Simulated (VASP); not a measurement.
# HfTl2PbS4 (P1) in VASP: electric field gradients with PBE

Aim: the electric field gradients of HfTl2PbS4 with PBE.

All numbers are computed with VASP 6.6.1; they aren't measurements. Logs are shortened: lines on timing, memory, paths and dates and some standing lists are left out, and cuts for length are marked.

## (1) The cell of the first run

The typed cell holds 16 atoms: a = 8.760 Å, b = 8.760 Å, c = 6.710 Å, α = 106.94°, β = 106.94°, γ = 56.00°.

## (2) Electric field gradients, PBE (atom 12 (S) moved by 0.10 Å)

The input, INCAR:

```
SYSTEM = HfTl2PbS4
PREC = Accurate
ENCUT = 520
EDIFF = 1E-8
ISMEAR = -1
SIGMA = 0.02
LREAL = Auto
LASPH = .True.
NELM = 100
ALGO = Normal
ISIF = 2
LWAVE = .False.
LCHARG = .False.
GGA = PE
LEFG = .True.
NBANDS = 88
KPAR = 4
```

The input, KPOINTS:

```
regular mesh
0
Gamma
  4 4 5
  0 0 0
```

The input, POSCAR:

```
HfTl2PbS4
1.0
    7.7347500000     -4.1127500000      0.0000000000
    7.7347500000      4.1127500000      0.0000000000
   -2.2139800000      0.0000000000      6.3345400000
Hf Tl Pb S
2 4 2 8
Direct
    0.8788141752      0.1211858248      0.2500000000
    0.1211858248      0.8788141752      0.7500000000
    0.8750417823      0.6231098092      0.2308846391
    0.3768901908      0.1249582177      0.2691153609
    0.1249582177      0.3768901908      0.7691153609
    0.6231098092      0.8750417823      0.7308846391
    0.3768973973      0.6231026027      0.2500000000
    0.6231026027      0.3768973973      0.7500000000
    0.9944203515      0.1983204305      0.0035074674
    0.8016795695      0.0055796485      0.4964925326
    0.0055796485      0.8016795695      0.9964925326
    0.2066251097      0.9981781946      0.5145737800
    0.7696869375      0.4442188765      0.4634830163
    0.5557811235      0.2303130625      0.0365169837
    0.2303130625      0.5557811235      0.5365169837
    0.4442188765      0.7696869375      0.9634830163
```

Potentials or basis: VASP PAW PBE potentials, release 64 (Hf_pv, Tl_d, Pb_d, S).

The run is started by

```sh
> cat potpaw_PBE.64/Hf_pv/POTCAR potpaw_PBE.64/Tl_d/POTCAR potpaw_PBE.64/Pb_d/POTCAR potpaw_PBE.64/S/POTCAR > POTCAR
> mpirun -np 4 vasp_std > vasp.out
```

OUTCAR:

```text
SYSTEM = HfTl2PbS4
   PREC = Accurate
   ENCUT = 520
   EDIFF = 1E-8
   ISMEAR = -1
   LREAL = Auto
   LASPH = .True.
   NELM = 100
   ISIF = 2
   GGA = PE

 ion  position               nearest neighbor table
   1  0.879  0.121  0.250-  13 2.53  14 2.53   9 2.57  10 2.57  11 2.61  12 2.69   8 3.96   8 3.96

   2  0.121  0.879  0.750-  15 2.53  16 2.53  11 2.57  12 2.58   9 2.61  10 2.61   7 3.96   7 3.96

   3  0.875  0.623  0.231-  15 3.03  10 3.10  13 3.10   9 3.25  11 3.27  16 3.33   5 3.72   6 3.94
                             6 3.94   4 4.12   4 4.12   8 4.13
   4  0.377  0.125  0.269-  16 3.03   9 3.10  14 3.10  12 3.24  10 3.25  15 3.33   6 3.72   5 3.94
                             5 3.94   3 4.12   3 4.12   8 4.13
   5  0.125  0.377  0.769-  13 3.03  12 3.03  15 3.10  11 3.25   9 3.27  14 3.33   3 3.72   4 3.94
                             4 3.94   6 4.12   6 4.12   7 4.13
   6  0.623  0.875  0.731-  14 3.03  11 3.10  16 3.10  12 3.16  10 3.27  13 3.33   4 3.72   3 3.94
                             3 3.94   5 4.12   5 4.12   7 4.13
   7  0.377  0.623  0.250-  11 2.93  15 2.94  16 2.94  13 2.96  14 2.96  12 2.97   8 3.92   8 3.92
                             2 3.96   2 3.96   6 4.13   5 4.13
   8  0.623  0.377  0.750-   9 2.93  10 2.93  13 2.94  14 2.94  15 2.96  16 2.96   7 3.92   7 3.92
                             1 3.96   1 3.96   4 4.13   3 4.13
   9  0.994  0.198  0.004-   1 2.57   2 2.61   8 2.93   4 3.10   3 3.25   5 3.27
  10  0.802  0.006  0.496-   1 2.57   2 2.61   8 2.93   3 3.10   4 3.25   6 3.27
  11  0.006  0.802  0.996-   2 2.57   1 2.61   7 2.93   6 3.10   5 3.25   3 3.27
  12  0.207  0.998  0.515-   2 2.58   1 2.69   7 2.97   5 3.03   6 3.16   4 3.24
  13  0.770  0.444  0.463-   1 2.53   8 2.94   7 2.96   5 3.03   3 3.10   6 3.33
  14  0.556  0.230  0.037-   1 2.53   8 2.94   7 2.96   6 3.03   4 3.10   5 3.33
  15  0.230  0.556  0.537-   2 2.53   7 2.94   8 2.96   3 3.03   5 3.10   4 3.33
  16  0.444  0.770  0.963-   2 2.53   7 2.94   8 2.96   4 3.03   6 3.10   3 3.33

  LATTYP: Found a base centered monoclinic cell.
 ALAT       =    15.4695000000
 B/A-ratio  =     0.5317237144
 C/A-ratio  =     0.4337760359
 COS(beta)  =    -0.3299376380

  Lattice vectors:

 A1 = (   7.7347500000,  -4.1127500000,   0.0000000000)
 A2 = (   7.7347500000,   4.1127500000,   0.0000000000)
 A3 = (  -2.2139800000,   0.0000000000,   6.3345400000)

Analysis of symmetry for initial positions (statically):
=====================================================================
 Subroutine PRICEL returns:
 Original cell was already a primitive cell.

 Routine SETGRP: Setting up the symmetry group for a
 base centered monoclinic supercell.

 Subroutine GETGRP returns: Found  1 space group operations
 (whereof  1 operations were pure point group operations)
 out of a pool of  4 trial point group operations.

The static configuration has the point symmetry C_1 .

Analysis of symmetry for dynamics (positions and initial velocities):
=====================================================================
 Subroutine PRICEL returns:
 Original cell was already a primitive cell.

 Routine SETGRP: Setting up the symmetry group for a
 base centered monoclinic supercell.

 Subroutine GETGRP returns: Found  1 space group operations
 (whereof  1 operations were pure point group operations)
 out of a pool of  4 trial point group operations.

The dynamic configuration has the point symmetry C_1 .

 Subroutine INISYM returns: Found  1 space group operations
 (whereof  1 operations are pure point group operations),
 and found     1 'primitive' translations

----------------------------------------------------------------------------------------

                                     Primitive cell

  volume of cell :     403.0173

  direct lattice vectors                    reciprocal lattice vectors
     7.734750000 -4.112750000  0.000000000     0.064643330 -0.121573157  0.022593439
     7.734750000  4.112750000  0.000000000     0.064643330  0.121573157  0.022593439
    -2.213980000  0.000000000  6.334540000     0.000000000  0.000000000  0.157864659

  length of vectors
     8.760198064  8.760198064  6.710298388     0.139532276  0.139532276  0.157864659

  position of ions in fractional coordinates (direct lattice)
     0.878814175  0.121185825  0.250000000
     0.121185825  0.878814175  0.750000000
     0.875041782  0.623109809  0.230884639
     0.376890191  0.124958218  0.269115361
     0.124958218  0.376890191  0.769115361
     0.623109809  0.875041782  0.730884639
[... 8 lines left out ...]
     0.230313063  0.555781123  0.536516984
     0.444218877  0.769686937  0.963483016

  ion indices of the primitive-cell ions
   primitive index   ion index
                 1           1
                 2           2
[... 74 lines left out ...]
   NGX,Y,Z   is equivalent  to a cutoff of  13.28, 13.28, 12.39 a.u.
   NGXF,Y,Z  is equivalent  to a cutoff of  26.57, 26.57, 24.77 a.u.
 SYSTEM =  HfTl2PbS4
   PREC   = accura    normal or accurate (medium, high low for compatibility)
   ISTART =      0    job   : 0-new  1-cont  2-samecut
   ICHARG =      2    charge: 1-file 2-atom 10-const
   ISPIN  =      1    spin polarized calculation?
   LNONCOLLINEAR =      F non collinear calculations
   LSORBIT =      F    spin-orbit coupling
   LASPH  =      T    aspherical Exc in radial PAW
   ENCUT  =  520.0 eV  38.22 Ry    6.18 a.u.  16.29 16.29 12.48*2*pi/ulx,y,z
   NELM   =    100;   NELMIN=  2; NELMDL= -5     # of ELM steps
   EDIFF  = 0.1E-07   stopping-criterion for ELM
   LREAL  =      T    real-space projection
   EDIFFG = 0.1E-06   stopping-criterion for IOM
   NSW    =      0    number of steps for IOM
   IBRION =     -1    ionic relax: 0-MD 1-quasi-New 2-CG
   NFREE  =      0    steps in history (QN), initial steepest desc. (CG)
   ISIF   =      2    stress and relaxation
   ISYM   =      2    0-nonsym 1-usesym 2-fastsym
   POTIM  = 0.5000    time-step for ionic-motion
   TEBEG  =    0.0;   TEEND  =   0.0 temperature during run
   PSTRESS=    0.0 pullay stress
   NELECT =     148.0000    total number of electrons
   NUPDOWN=      -1.0000    fix difference up-down
   EMIN   =  10.00;   EMAX   =-10.00  energy-range for DOS
   EFERMI =   0.00;   METHOD = LEGACY
   ISMEAR =    -1;   SIGMA  =   0.02  broadening in eV -4-tet -1-fermi 0-gaus
   EFERMI_NEDOS =   21; number of points for ismear=-14 and -15
   IALGO  =     38    algorithm
   IMIX   =      4    mixing-type and parameters
     AMIX     =   0.40;   BMIX     =  1.00
     AMIX_MAG =   1.60;   BMIX_MAG =  1.00
  volume/ion in A,a.u.               =      25.19       169.98
  Fermi-wavevector in a.u.,A,eV,Ry     =   1.172342  2.215404 18.699641  1.374385
  Thomas-Fermi vector in A             =   2.308772
   LORBIT       =      0    0 simple, 1 ext, 2 COOP (PROOUT), +10 PAW based schemes
   GGA     = PE    functional components
   LHFCALC =     F    Hartree Fock is set to
   AEXX    =    0.0000 exact exchange contribution
   IVDW    =     0    specifies the selected vdW correction
   LEPSILON=     F    determine dielectric tensor
   LRPA    =     F    only Hartree local field effects (RPA)
 non-spin polarized calculation
  energy-cutoff  :      520.00
  volume of cell :      403.02
 maximum number of plane-waves:     10893
 NGX is ok and might be reduce to    70

 number of electron     148.0000013 magnetization

 Free energy of the ion-electron system (eV)
  ---------------------------------------------------
  ext. energy  EPLUGINS =         0.00000000
  ---------------------------------------------------
  free energy    TOTEN  =       -83.14300134 eV

  energy without entropy =      -83.14300134  energy(sigma->0) =      -83.14300134

 E-fermi :   5.3684     XC(G=0):  -9.6713

 val. band max:        4.9243466255   @ k =   0.5000   0.5000  -0.0000
 cond. band min:       5.7575036264   @ k =   0.0000   0.0000   0.0000
 fundamental gap:      0.8331570008
 Fermi energy:         5.3684208682

 k-point     1 :       0.0000    0.0000    0.0000
  band No.  band energies     occupation
      1     -26.3635      2.00000
      2     -26.3426      2.00000
      3     -26.3366      2.00000
      4     -26.2978      2.00000
      5     -26.2891      2.00000
      6     -26.2856      2.00000
[... 2125 lines left out ...]
     85       7.8692      0.00000
     86       8.1062      0.00000

 [... further k-points ...]

 [bands above 86 left out]

------------------------ aborting loop because EDIFF is reached ----------------------------------------

  FORCE on cell =-STRESS in cart. coord.  units (eV):
  Direction    XX          YY          ZZ          XY          YZ          ZX
  --------------------------------------------------------------------------------------
  -------------------------------------------------------------------------------------
  Total        3.5363162      3.8613411      4.4483668      0.2922103      0.1631622     -0.3004061
  in kB       14.0584680     15.3505904     17.6842847      1.1616692      0.6486441     -1.1942510
  external PRESSURE =      15.6977811 kB  Pullay stress =       0.0000000 kB

 VOLUME and BASIS-vectors are now :
 -----------------------------------------------------------------------------
  energy-cutoff  :      520.00
  volume of cell :      403.02
      direct lattice vectors                 reciprocal lattice vectors
     7.734750000 -4.112750000  0.000000000     0.064643330 -0.121573157  0.022593439
     7.734750000  4.112750000  0.000000000     0.064643330  0.121573157  0.022593439
    -2.213980000  0.000000000  6.334540000     0.000000000  0.000000000  0.157864659

 POSITION                                       TOTAL-FORCE (eV/Angst)
 -----------------------------------------------------------------------------------
      7.18126     -3.11594      1.58363         0.070350     -0.066058      0.085405
      6.07427      3.11594      4.75090         0.105524     -0.024391      0.005596
     11.07665     -1.03613      1.46255        -0.010325     -0.001546     -0.008839
      3.28586     -1.03613      1.70472        -0.000439      0.003264     -0.015925
      2.17887      1.03613      4.87199         0.008501      0.033072      0.029986
      9.96966      1.03613      4.62982        -0.019863     -0.032179      0.014177
[... 8 lines left out ...]
      4.89240      1.33857      3.39859         0.031495      0.044980      0.023544
      7.25613      1.33857      6.10322        -0.053484     -0.006694      0.007288
 -----------------------------------------------------------------------------------
    total drift:                               -0.001771     -0.000280      0.001016

  FREE ENERGIE OF THE ION-ELECTRON SYSTEM (eV)
  ---------------------------------------------------
  free  energy   TOTEN  =       -83.1430013356 eV

  energy  without entropy=      -83.1430013356  energy(sigma->0) =      -83.14300134

 Electric field gradients (V/A^2)
---------------------------------------------------------------------
 ion       V_xx      V_yy      V_zz      V_xy      V_xz      V_yz
---------------------------------------------------------------------
   1     -16.049    10.059     5.990   -16.736     1.128   -25.612
   2      -9.128    -6.138    15.266    -0.692   -16.158     0.065
   3     -34.244    25.102     9.142    -0.584   -28.845    27.764
   4     -35.395    26.618     8.777     0.028   -26.966   -28.111
   5     -29.823    20.133     9.690   -12.799   -37.673    13.260
   6     -30.569    17.908    12.661     9.349   -32.719   -19.025
[... 8 lines left out ...]
  15      11.046    -5.643    -5.403   -21.257   -14.365   -13.278
  16      10.524    -5.173    -5.351    21.472   -12.996    13.736
---------------------------------------------------------------------

 Electric field gradients after diagonalization (V/A^2)
 (convention: |V_zz| > |V_xx| > |V_yy|)
----------------------------------------------------------------------
 ion       V_xx      V_yy      V_zz     asymmetry (V_yy - V_xx)/ V_zz
----------------------------------------------------------------------
   1     -28.765    -8.291    37.056       0.553
   2     -17.207    -6.111    23.319       0.476
   3      50.181     0.556   -50.737       0.978
   4     -50.288    -0.153    50.440       0.994
   5      45.360     7.487   -52.847       0.717
   6      46.152     2.027   -48.178       0.916
[... 8 lines left out ...]
  15      26.343     6.967   -33.310       0.582
  16      25.865     7.067   -32.932       0.571
----------------------------------------------------------------------

           NMR quadrupolar parameters

 Cq : quadrupolar parameter    Cq=e*Q*V_zz/h
 eta: asymmetry parameters     (V_yy - V_xx)/ V_zz
 Q  : nuclear electric quadrupole moment in mb (millibarn)
----------------------------------------------------------------------
 ion       Cq(MHz)       eta       Q (mb)
----------------------------------------------------------------------
   1       0.090       0.553       1.000
   2       0.056       0.476       1.000
   3      -0.123       0.978       1.000
   4       0.122       0.994       1.000
   5      -0.128       0.717       1.000
   6      -0.116       0.916       1.000
[... 8 lines left out ...]
  15      -0.081       0.582       1.000
  16      -0.080       0.571       1.000
----------------------------------------------------------------------
```

Run time: 16 min. Hardware: 4 MPI ranks of Intel Xeon Platinum 8259CL at 2.50GHz (Skylake/Cascade Lake), shared host; peak memory 1.2 GiB.

Results:

```yaml
Free_energy: -83.1430 eV
Pressure: 1.6 GPa
Largest_force: 0.571 eV/Å
Band_gap_on_the_k_mesh: 0.83 eV (least direct gap 1.80 eV)
Largest_electric_field_gradient_by_atom: Hf +37.1, +23.3; Tl -50.7, +50.4, -52.8, -48.2; Pb -40.3, +36.0; S +33.4, +30.8, +33.3, +29.8, -33.3, -30.5, -32.9 (each value once) V/Å²
```

Forces in eV/Å, atoms in the order of the input:
```
Hf   0.070 -0.066  0.085
Hf   0.106 -0.024  0.006
Tl  -0.010 -0.002 -0.009
Tl   0.000  0.003 -0.016
Tl   0.009  0.033  0.030
Tl  -0.020 -0.032  0.014
Pb   0.048  0.049  0.039
Pb   0.018  0.007  0.008
S   -0.074 -0.015  0.048
S    0.145 -0.080 -0.024
S    0.111  0.036  0.075
S   -0.428  0.187 -0.329
S   -0.043 -0.052 -0.038
S    0.090 -0.081  0.078
S    0.031  0.045  0.024
S   -0.053 -0.007  0.007
```

Stress tensor (GPa, compression positive):
```
 1.41  0.12 -0.12
 0.12  1.54  0.06
-0.12  0.06  1.77
```

Levels at points of the mesh, in eV from the valence-band top:
| k point | band 70 | band 71 | band 72 | band 73 | band 74 | band 75 | band 76 | band 77 | band 78 | band 79 |
| --- | --- | --- | --- | --- | --- | --- | --- | --- | --- | --- |
| (0.00, 0.00, 0.00) | -1.42 | -1.42 | -1.21 | -1.15 | -0.97 | 0.83 | 1.76 | 1.85 | 1.88 | 2.02 |
| (0.50, 0.00, 0.00) | -1.30 | -1.14 | -0.76 | -0.73 | -0.28 | 1.71 | 1.79 | 1.86 | 2.13 | 2.29 |
| (0.00, 0.50, 0.00) | -1.30 | -1.11 | -0.79 | -0.72 | -0.27 | 1.71 | 1.81 | 1.87 | 2.13 | 2.31 |
| (0.50, 0.50, 0.00) | -1.28 | -1.19 | -1.13 | -0.93 | 0.00 | 1.81 | 1.94 | 2.03 | 2.30 | 2.39 |

Electric field gradients, principal values (V/Å²):
```
atom    least   middle  greatest (by size)
1 Hf   -8.291  -28.765              37.056
2 Hf   -6.111  -17.207              23.319
3 Tl    0.556   50.181             -50.737
4 Tl   -0.153  -50.288              50.440
5 Tl    7.487   45.360             -52.847
6 Tl    2.027   46.152             -48.178
7 Pb    0.091   40.193             -40.284
8 Pb   -4.351  -31.639              35.990
 9 S  -11.958  -21.443              33.401
10 S   -8.827  -21.998              30.825
11 S  -12.599  -20.707              33.306
12 S   -8.063  -21.737              29.800
13 S    6.931   26.329             -33.259
14 S    5.685   24.859             -30.544
15 S    6.967   26.343             -33.310
16 S    7.067   25.865             -32.932
```

Caveat: the cell differs from its parent crystal (atom 12 (S) moved by 0.10 Å); without QUAD_EFG the Cq values of the log hold for a quadrupole moment of 1 mb, not for the nuclei; spin-orbit coupling is left out, which moves the levels of the heavy elements. A k mesh can miss the band edges.
